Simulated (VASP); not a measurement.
# CdO (Fm-3m) in VASP: notebook

CdO is run at these levels: BLYP, PBE+D3(BJ), revPBE+D4; tasks: single point.

All numbers are computed with VASP 6.6.1; they aren't measurements. Logs are shortened: lines on timing, memory, paths and dates and some standing lists are left out, and cuts for length are marked.

### 1 The cell of the first run

The structure is cubic, space group Fm-3m (No. 225). The conventional cell has a = 4.791 Å, b = 4.791 Å, c = 4.791 Å, α = 90.00°, β = 90.00°, γ = 90.00°. Within 3.2 Å of Cd (site symmetry m-3m) lie 6 O at 2.40 Å. O (site symmetry m-3m) has 6 Cd at 2.40 Å within 3.2 Å.

### 2 Single point, BLYP

INCAR reads:

```
SYSTEM = CdO
  PREC = Accurate
  ENCUT = 700
  EDIFF = 1E-6
  ISMEAR = -1
  SIGMA = 0.05
  LREAL = .FALSE.
  LASPH = .TRUE.
  NELM = 120
  ALGO = Normal
  ISIF = 2
  LWAVE = .FALSE.
  LCHARG = .FALSE.
  GGA = B5
  ALDAX = 1.0
  AGGAX = 1.0
  AGGAC = 1.0
  ALDAC = 0.0
  NBANDS = 20
  GGA_COMPAT = .FALSE.
```

KPOINTS reads:

```
Automatic mesh
0
G
  10 10 10
  0 0 0
```

POSCAR reads:

```
CdO
1.0
    0.0000000000      2.3955803263      2.3955803263
    2.3955803263      0.0000000000      2.3955803263
    2.3955803263      2.3955803263      0.0000000000
Cd O
1 1
Direct
    0.0000000000      0.0000000000      0.0000000000
    0.5000000000      0.5000000000      0.5000000000
```

Potentials or basis: VASP PAW PBE potentials, release 64 (Cd_sv_GW, O).

Started as:

```sh
$ cat potpaw_PBE.64/Cd_sv_GW/POTCAR potpaw_PBE.64/O/POTCAR > POTCAR
$ mpirun -np 1 vasp_std > vasp.out
```

OUTCAR:

```text
SYSTEM = CdO
   PREC = Accurate
   ENCUT = 700
   EDIFF = 1E-6
   ISMEAR = -1
   LREAL = .FALSE.
   LASPH = .TRUE.
   NELM = 120
   ISIF = 2
   GGA = B5

 ion  position               nearest neighbor table
   1  0.000  0.000  0.000-
   2  0.500  0.500  0.500-

  LATTYP: Found a face centered cubic cell.
 ALAT       =     4.7911606526

  Lattice vectors:

 A1 = (   0.0000000000,   2.3955803263,   2.3955803263)
 A2 = (   2.3955803263,   0.0000000000,   2.3955803263)
 A3 = (   2.3955803263,   2.3955803263,   0.0000000000)

Analysis of symmetry for initial positions (statically):
=====================================================================
 Subroutine PRICEL returns:
 Original cell was already a primitive cell.

 Routine SETGRP: Setting up the symmetry group for a
 face centered cubic supercell.

 Subroutine GETGRP returns: Found 48 space group operations
 (whereof 48 operations were pure point group operations)
 out of a pool of 48 trial point group operations.

The static configuration has the point symmetry O_h .

Analysis of symmetry for dynamics (positions and initial velocities):
=====================================================================
 Subroutine PRICEL returns:
 Original cell was already a primitive cell.

 Routine SETGRP: Setting up the symmetry group for a
 face centered cubic supercell.

 Subroutine GETGRP returns: Found 48 space group operations
 (whereof 48 operations were pure point group operations)
 out of a pool of 48 trial point group operations.

The dynamic configuration has the point symmetry O_h .

 Subroutine INISYM returns: Found 48 space group operations
 (whereof 48 operations are pure point group operations),
 and found     1 'primitive' translations

----------------------------------------------------------------------------------------

                                     Primitive cell

  volume of cell :      27.4955

  direct lattice vectors                    reciprocal lattice vectors
     0.000000000  2.395580326  2.395580326    -0.208717693  0.208717693  0.208717693
     2.395580326  0.000000000  2.395580326     0.208717693 -0.208717693  0.208717693
     2.395580326  2.395580326  0.000000000     0.208717693  0.208717693 -0.208717693

  length of vectors
     3.387862187  3.387862187  3.387862187     0.361509649  0.361509649  0.361509649

  position of ions in fractional coordinates (direct lattice)
     0.000000000  0.000000000  0.000000000
     0.500000000  0.500000000  0.500000000

  ion indices of the primitive-cell ions
   primitive index   ion index
                 1           1
                 2           2

----------------------------------------------------------------------------------------

 KPOINTS: Automatic mesh

Automatic generation of k-mesh.
 Grid dimensions read from file:
 generate k-points for:   10   10   10

 Generating k-lattice:

  Cartesian coordinates                     Fractional coordinates (reciprocal lattice)
    -0.020871769  0.020871769  0.020871769     0.100000000  0.000000000  0.000000000
     0.020871769 -0.020871769  0.020871769     0.000000000  0.100000000  0.000000000
     0.020871769  0.020871769 -0.020871769     0.000000000  0.000000000  0.100000000

  Length of vectors
     0.036150965  0.036150965  0.036150965

  Shift w.r.t. Gamma in fractional coordinates (k-lattice)
     0.000000000  0.000000000  0.000000000

 Subroutine IBZKPT returns following result:
 ===========================================

 Found     47 irreducible k-points:

 Following reciprocal coordinates:
            Coordinates               Weight
  0.000000  0.000000  0.000000      1.000000
  0.100000  0.000000  0.000000      8.000000
  0.200000  0.000000  0.000000      8.000000
  0.300000  0.000000  0.000000      8.000000
  0.400000  0.000000  0.000000      8.000000
  0.500000  0.000000  0.000000      4.000000
[... 16 lines left out ...]
  0.300000  0.300000  0.000000      6.000000
  0.400000  0.300000  0.000000     24.000000
 [... further k-points ...]
   k-points           NKPTS =     47   k-points in BZ     NKDIM =     47   number of bands    NBANDS=     20
   number of dos      NEDOS =    301   number of ions     NIONS =      2
   total plane-waves  NPLWV =  27000
   dimension x,y,z NGX =    30 NGY =   30 NGZ =   30
   dimension x,y,z NGXF=    60 NGYF=   60 NGZF=   60
   ions per type =               1   1
   NGX,Y,Z   is equivalent  to a cutoff of  14.72, 14.72, 14.72 a.u.
   NGXF,Y,Z  is equivalent  to a cutoff of  29.44, 29.44, 29.44 a.u.
 SYSTEM =  CdO
   PREC   = accura    normal or accurate (medium, high low for compatibility)
   ISTART =      0    job   : 0-new  1-cont  2-samecut
   ICHARG =      2    charge: 1-file 2-atom 10-const
   ISPIN  =      1    spin polarized calculation?
   LNONCOLLINEAR =      F non collinear calculations
   LSORBIT =      F    spin-orbit coupling
   LASPH  =      T    aspherical Exc in radial PAW
   ENCUT  =  700.0 eV  51.45 Ry    7.17 a.u.   7.31  7.31  7.31*2*pi/ulx,y,z
   NELM   =    120;   NELMIN=  2; NELMDL= -5     # of ELM steps
   EDIFF  = 0.1E-05   stopping-criterion for ELM
   LREAL  =      F    real-space projection
   EDIFFG = 0.1E-04   stopping-criterion for IOM
   NSW    =      0    number of steps for IOM
   IBRION =     -1    ionic relax: 0-MD 1-quasi-New 2-CG
   NFREE  =      0    steps in history (QN), initial steepest desc. (CG)
   ISIF   =      2    stress and relaxation
   ISYM   =      2    0-nonsym 1-usesym 2-fastsym
   POTIM  = 0.5000    time-step for ionic-motion
   TEBEG  =    0.0;   TEEND  =   0.0 temperature during run
   PSTRESS=    0.0 pullay stress
   NELECT =      26.0000    total number of electrons
   NUPDOWN=      -1.0000    fix difference up-down
   EMIN   =  10.00;   EMAX   =-10.00  energy-range for DOS
   EFERMI =   0.00;   METHOD = LEGACY
   ISMEAR =    -1;   SIGMA  =   0.05  broadening in eV -4-tet -1-fermi 0-gaus
   EFERMI_NEDOS =   21; number of points for ismear=-14 and -15
   IALGO  =     38    algorithm
   IMIX   =      4    mixing-type and parameters
     AMIX     =   0.40;   BMIX     =  1.00
     AMIX_MAG =   1.60;   BMIX_MAG =  1.00
  volume/ion in A,a.u.               =      13.75        92.77
  Fermi-wavevector in a.u.,A,eV,Ry     =   1.606862  3.036529 35.130311  2.582005
  Thomas-Fermi vector in A             =   2.702982
   LORBIT       =      0    0 simple, 1 ext, 2 COOP (PROOUT), +10 PAW based schemes
   GGA     = B5    functional components
   LHFCALC =     F    Hartree Fock is set to
   AEXX    =    0.0000 exact exchange contribution
   IVDW    =     0    specifies the selected vdW correction
   LEPSILON=     F    determine dielectric tensor
   LRPA    =     F    only Hartree local field effects (RPA)
 non-spin polarized calculation
  energy-cutoff  :      700.00
  volume of cell :       27.50
 maximum number of plane-waves:      1179
 NGX is ok and might be reduce to    30
   NGX = 15   NGY = 15   NGZ = 15

 number of electron      26.0000002 magnetization

 Free energy of the ion-electron system (eV)
  ---------------------------------------------------
  ext. energy  EPLUGINS =         0.00000000
  ---------------------------------------------------
  free energy    TOTEN  =        -7.06181529 eV

  energy without entropy =       -7.06126364  energy(sigma->0) =       -7.06153947

 E-fermi :   4.8300     XC(G=0): -11.0639

 val. band max:        4.6579339330   @ k =   0.5000   0.0000   0.0000
 cond. band min:       5.2846167639   @ k =   0.1000   0.0000   0.0000
 fundamental gap:      0.6266828309
 Fermi energy:         4.8300354801

 k-point     1 :       0.0000    0.0000    0.0000
  band No.  band energies     occupation
      1     -95.4353      2.00000
      2     -56.7243      2.00000
      3     -56.7243      2.00000
      4     -56.7243      2.00000
      5     -12.1811      2.00000
      6      -2.0270      2.00000
[... 12 lines left out ...]
     19      21.9056      0.00000
     20      21.9056      0.00000

 k-point     2 :       0.1000    0.0000    0.0000
  band No.  band energies     occupation
      1     -95.4352      2.00000
      2     -56.7255      2.00000
      3     -56.7245      2.00000
      4     -56.7245      2.00000
      5     -12.1213      2.00000
      6      -2.0563      2.00000
[... 12 lines left out ...]
     19      22.5990      0.00000
     20      22.5990      0.00000

 k-point     3 :       0.2000    0.0000    0.0000
  band No.  band energies     occupation
      1     -95.4350      2.00000
      2     -56.7286      2.00000
      3     -56.7250      2.00000
      4     -56.7250      2.00000
      5     -11.9602      2.00000
      6      -2.1659      2.00000
[... 12 lines left out ...]
     19      23.3405      0.00000
     20      23.3405      0.00000

 k-point     4 :       0.3000    0.0000    0.0000
  band No.  band energies     occupation
      1     -95.4348      2.00000
      2     -56.7325      2.00000
      3     -56.7256      2.00000
      4     -56.7256      2.00000
      5     -11.7508      2.00000
      6      -2.3776      2.00000
[... 12 lines left out ...]
     19      24.2633      0.00000
     20      24.2633      0.00000

 k-point     5 :       0.4000    0.0000    0.0000
  band No.  band energies     occupation
      1     -95.4346      2.00000
      2     -56.7356      2.00000
      3     -56.7261      2.00000
      4     -56.7261      2.00000
      5     -11.5716      2.00000
      6      -2.6124      2.00000
[... 12 lines left out ...]
     19      25.3784      0.00000
     20      25.4498      0.00000
[... 353 lines left out ...]
      6      -2.4746      2.00000
[... 12 lines left out ...]
     19      23.9557      0.00000
     20      24.5763      0.00000

 k-point    22 :      -0.2000    0.2000    0.0000
  band No.  band energies     occupation
      1     -95.4347      2.00000
      2     -56.7319      2.00000
      3     -56.7280      2.00000
      4     -56.7256      2.00000
      5     -11.7166      2.00000
      6      -2.3599      2.00000
[... 12 lines left out ...]
     19      23.5623      0.00000
     20      25.0062      0.00000

 k-point    23 :       0.3000    0.3000    0.0000
  band No.  band energies     occupation
      1     -95.4347      2.00000
      2     -56.7321      2.00000
      3     -56.7276      2.00000
      4     -56.7276      2.00000
      5     -11.7447      2.00000
      6      -2.2732      2.00000
[... 12 lines left out ...]
     19      27.7626      0.00000
     20      28.1261      0.00000

 k-point    24 :       0.4000    0.3000    0.0000
  band No.  band energies     occupation
      1     -95.4345      2.00000
      2     -56.7338      2.00000
      3     -56.7285      2.00000
      4     -56.7282      2.00000
      5     -11.6644      2.00000
      6      -2.3129      2.00000
[... 12 lines left out ...]
     19      27.3907      0.00000
     20      27.9052      0.00000

 [... further k-points ...]
[... 5 lines left out ...]
  --------------------------------------------------------------------------------------
  -------------------------------------------------------------------------------------
  Total        0.5260232      0.5260232      0.5260232     -0.0000000     -0.0000000      0.0000000
  in kB       30.6516089     30.6516089     30.6516089     -0.0000000     -0.0000000      0.0000000
  external PRESSURE =      30.6516089 kB  Pullay stress =       0.0000000 kB

 VOLUME and BASIS-vectors are now :
 -----------------------------------------------------------------------------
  energy-cutoff  :      700.00
  volume of cell :       27.50
      direct lattice vectors                 reciprocal lattice vectors
     0.000000000  2.395580326  2.395580326    -0.208717693  0.208717693  0.208717693
     2.395580326  0.000000000  2.395580326     0.208717693 -0.208717693  0.208717693
     2.395580326  2.395580326  0.000000000     0.208717693  0.208717693 -0.208717693

 POSITION                                       TOTAL-FORCE (eV/Angst)
 -----------------------------------------------------------------------------------
      0.00000      0.00000      0.00000        -0.000000     -0.000000      0.000000
      2.39558      2.39558      2.39558         0.000000      0.000000     -0.000000
 -----------------------------------------------------------------------------------
    total drift:                               -0.000000      0.000000      0.000000

  FREE ENERGIE OF THE ION-ELECTRON SYSTEM (eV)
  ---------------------------------------------------
  free  energy   TOTEN  =        -7.0618152945 eV

  energy  without entropy=       -7.0612636416  energy(sigma->0) =       -7.06153947
```

It took 43 s on 1 thread of AMD EPYC 7R13 (Zen 3), shared host; peak memory 0.18 GiB.

What came out:

```
Free energy            : -7.0618 eV
Pressure               : 3.1 GPa
Band gap on the k mesh : zero (bands 13 and 14 overlap by 0.38 eV)
```

Caveat: the cell stands under pressure; semilocal functionals underestimate gaps, and a narrow one can read as zero; the PAW data sets were made with another functional, which shifts forces and pressure a little.

(Part 1 of 2 ends here.)

The gap in the log of VASP goes by the Fermi energy; the results here count the filled bands.